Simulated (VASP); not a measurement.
# Ir (Fm-3m) in VASP: single point with PBE

Aim: the single point of Ir with PBE.

All numbers are computed with VASP 6.6.1; they aren't measurements. Logs are shortened: lines on timing, memory, paths and dates and some standing lists are left out, and cuts for length are marked.

### 1 The cell of the first run

Symmetry: Fm-3m, No. 225, cubic system. The conventional cell has a = 3.877 Å, b = 3.877 Å, c = 3.877 Å, α = 90.00°, β = 90.00°, γ = 90.00°. Within 3.6 Å of Ir (site symmetry m-3m) lie 12 Ir at 2.74 Å.

### 2 Single point, PBE

The input, INCAR:

```
ALGO = Normal ; EDIFF = 1E-6
ENCUT = 500 ; GGA = PE
GGA_COMPAT = False ; ISIF = 2
ISMEAR = -1 ; LASPH = True
LCHARG = False ; LREAL = False
LWAVE = False ; NBANDS = 10
NELM = 120 ; PREC = Accurate
SIGMA = 0.1
```

The input, KPOINTS:

```
k-points
0
Gamma
  8 8 8
```

The input, POSCAR:

```
Ir
1.0
    0.0000000000      1.9384526635      1.9384526635
    1.9384526635      0.0000000000      1.9384526635
    1.9384526635      1.9384526635      0.0000000000
Ir
1
Direct
    0.0000000000      0.0000000000      0.0000000000
```

Potentials or basis: VASP PAW PBE potentials, release 64 (Ir).

Started as:

```bash
cat potpaw_PBE.64/Ir/POTCAR > POTCAR
mpirun -np 1 vasp_std > vasp.out
```

OUTCAR:

```text
EDIFF = 1E-6
   ENCUT = 500
   GGA = PE
   ISIF = 2
   ISMEAR = -1
   LASPH = True
   LREAL = False
   NELM = 120
   PREC = Accurate

 ion  position               nearest neighbor table
   1  0.000  0.000  0.000-

  LATTYP: Found a face centered cubic cell.
 ALAT       =     3.8769053270

  Lattice vectors:

 A1 = (   0.0000000000,   1.9384526635,   1.9384526635)
 A2 = (   1.9384526635,   0.0000000000,   1.9384526635)
 A3 = (   1.9384526635,   1.9384526635,   0.0000000000)

Analysis of symmetry for initial positions (statically):
=====================================================================
 Subroutine PRICEL returns:
 Original cell was already a primitive cell.

 Routine SETGRP: Setting up the symmetry group for a
 face centered cubic supercell.

 Subroutine GETGRP returns: Found 48 space group operations
 (whereof 48 operations were pure point group operations)
 out of a pool of 48 trial point group operations.

The static configuration has the point symmetry O_h .

Analysis of symmetry for dynamics (positions and initial velocities):
=====================================================================
 Subroutine PRICEL returns:
 Original cell was already a primitive cell.

 Routine SETGRP: Setting up the symmetry group for a
 face centered cubic supercell.

 Subroutine GETGRP returns: Found 48 space group operations
 (whereof 48 operations were pure point group operations)
 out of a pool of 48 trial point group operations.

The dynamic configuration has the point symmetry O_h .

 Subroutine INISYM returns: Found 48 space group operations
 (whereof 48 operations are pure point group operations),
 and found     1 'primitive' translations

----------------------------------------------------------------------------------------

                                     Primitive cell

  volume of cell :      14.5679

  direct lattice vectors                    reciprocal lattice vectors
     0.000000000  1.938452663  1.938452663    -0.257937689  0.257937689  0.257937689
     1.938452663  0.000000000  1.938452663     0.257937689 -0.257937689  0.257937689
     1.938452663  1.938452663  0.000000000     0.257937689  0.257937689 -0.257937689

  length of vectors
     2.741386047  2.741386047  2.741386047     0.446761182  0.446761182  0.446761182

  position of ions in fractional coordinates (direct lattice)
     0.000000000  0.000000000  0.000000000

  ion indices of the primitive-cell ions
   primitive index   ion index
                 1           1

[... 73 lines left out ...]
   EDIFFG = 0.1E-04   stopping-criterion for IOM
   NSW    =      0    number of steps for IOM
   IBRION =     -1    ionic relax: 0-MD 1-quasi-New 2-CG
   NFREE  =      0    steps in history (QN), initial steepest desc. (CG)
   ISIF   =      2    stress and relaxation
   ISYM   =      2    0-nonsym 1-usesym 2-fastsym
   POTIM  = 0.5000    time-step for ionic-motion
   TEBEG  =    0.0;   TEEND  =   0.0 temperature during run
   PSTRESS=    0.0 pullay stress
   NELECT =       9.0000    total number of electrons
   NUPDOWN=      -1.0000    fix difference up-down
   EMIN   =  10.00;   EMAX   =-10.00  energy-range for DOS
   EFERMI =   0.00;   METHOD = LEGACY
   ISMEAR =    -1;   SIGMA  =   0.10  broadening in eV -4-tet -1-fermi 0-gaus
   EFERMI_NEDOS =   21; number of points for ismear=-14 and -15
   IALGO  =     38    algorithm
   IMIX   =      4    mixing-type and parameters
     AMIX     =   0.40;   BMIX     =  1.00
     AMIX_MAG =   1.60;   BMIX_MAG =  1.00
  volume/ion in A,a.u.               =      14.57        98.31
  Fermi-wavevector in a.u.,A,eV,Ry     =   1.394303  2.634850 26.450823  1.944081
  Thomas-Fermi vector in A             =   2.517865
   LORBIT       =      0    0 simple, 1 ext, 2 COOP (PROOUT), +10 PAW based schemes
   GGA     = PE    functional components
   LHFCALC =     F    Hartree Fock is set to
   AEXX    =    0.0000 exact exchange contribution
   IVDW    =     0    specifies the selected vdW correction
   LEPSILON=     F    determine dielectric tensor
   LRPA    =     F    only Hartree local field effects (RPA)
 non-spin polarized calculation
  energy-cutoff  :      500.00
  volume of cell :       14.57
 maximum number of plane-waves:       380
   NGX =  9   NGY =  9   NGZ =  9

 number of electron       9.0000000 magnetization

 Free energy of the ion-electron system (eV)
  ---------------------------------------------------
  ext. energy  EPLUGINS =         0.00000000
  ---------------------------------------------------
  free energy    TOTEN  =        -8.80593549 eV

  energy without entropy =       -8.75312905  energy(sigma->0) =       -8.77953227

 E-fermi :   9.9357     XC(G=0): -13.8139

 val. band max:        9.9096038485   @ k =  -0.3750   0.1250   0.0000
 cond. band min:       9.9739243545   @ k =  -0.3750   0.2500   0.0000
 fundamental gap:      0.0643205061
 Fermi energy:         9.9357118037

 k-point     1 :       0.0000    0.0000    0.0000
  band No.  band energies     occupation
      1      -0.9014      2.00000
      2       6.1893      2.00000
      3       6.1893      2.00000
      4       6.1893      2.00000
      5       8.7618      1.99998
      6       8.7618      1.99998
      7      24.2746      0.00000
      8      29.7010      0.00000
      9      29.7010      0.00000
     10      29.7010      0.00000
[... 287 lines left out ...]
 k-point    24 :      -0.3750    0.2500    0.1250
  band No.  band energies     occupation
      1       3.5381      2.00000
      2       4.9093      2.00000
      3       6.4450      2.00000
      4       7.4450      2.00000
      5      10.4523      0.01135
      6      14.9373      0.00000
      7      16.3380      0.00000
      8      25.4533      0.00000
      9      25.4549      0.00000
     10      29.4833      0.00000

 [... further k-points ...]
[... 5 lines left out ...]
  --------------------------------------------------------------------------------------
  -------------------------------------------------------------------------------------
  Total        0.0403690      0.0403690      0.0403690     -0.0000000     -0.0000000     -0.0000000
  in kB        4.4397919      4.4397919      4.4397919     -0.0000000     -0.0000000     -0.0000000
  external PRESSURE =       4.4397919 kB  Pullay stress =       0.0000000 kB

 VOLUME and BASIS-vectors are now :
 -----------------------------------------------------------------------------
  energy-cutoff  :      500.00
  volume of cell :       14.57
      direct lattice vectors                 reciprocal lattice vectors
     0.000000000  1.938452663  1.938452663    -0.257937689  0.257937689  0.257937689
     1.938452663  0.000000000  1.938452663     0.257937689 -0.257937689  0.257937689
     1.938452663  1.938452663  0.000000000     0.257937689  0.257937689 -0.257937689

 POSITION                                       TOTAL-FORCE (eV/Angst)
 -----------------------------------------------------------------------------------
      0.00000      0.00000      0.00000         0.000000      0.000000      0.000000
 -----------------------------------------------------------------------------------
    total drift:                                0.000000      0.000000      0.000000

  FREE ENERGIE OF THE ION-ELECTRON SYSTEM (eV)
  ---------------------------------------------------
  free  energy   TOTEN  =        -8.8059354863 eV

  energy  without entropy=       -8.7531290492  energy(sigma->0) =       -8.77953227
```

stdout:

```text
POSCAR found type information on POSCAR Ir
 POSCAR found :  1 types and       1 ions
 scaLAPACK will be used
 LDA part: xc-table for (Slater+PW92), standard interpolation
 POSCAR, INCAR and KPOINTS ok, starting setup
 FFT: planning ... GRIDC
 FFT: planning ... GRID_SOFT
 FFT: planning ... GRID
 WAVECAR not read
 entering main loop
```

Wall time 4.4 s (1 thread of Intel Xeon 8481C, shared host); peak memory 0.13 GiB.

What came out:

```yaml
Free_energy: -8.8059 eV
Pressure: 0.4 GPa
Band_gap_on_the_k_mesh: zero (an odd number of electrons rules out a gap without spin polarisation)
```

Levels at points of the mesh, in eV from the Fermi level:
| k point | band 1 | band 2 | band 3 | band 4 | band 5 | band 6 | band 7 | band 8 |
| --- | --- | --- | --- | --- | --- | --- | --- | --- |
| (0.00, 0.00, 0.00) | -10.84 | -3.75 | -3.75 | -3.75 | -1.17 | -1.17 | 14.34 | 19.77 |
| (0.50, 0.00, 0.00) | -7.83 | -3.84 | -3.84 | -0.71 | 0.82 | 0.82 | 6.94 | 13.88 |
| (0.50, 0.50, 0.00) | -7.61 | -7.06 | 0.79 | 1.36 | 1.36 | 1.67 | 10.09 | 11.54 |

Caveat: spin-orbit coupling is left out, which moves the levels of the heavy elements.

The gap in the log of VASP goes by the Fermi energy; the results here count the filled bands.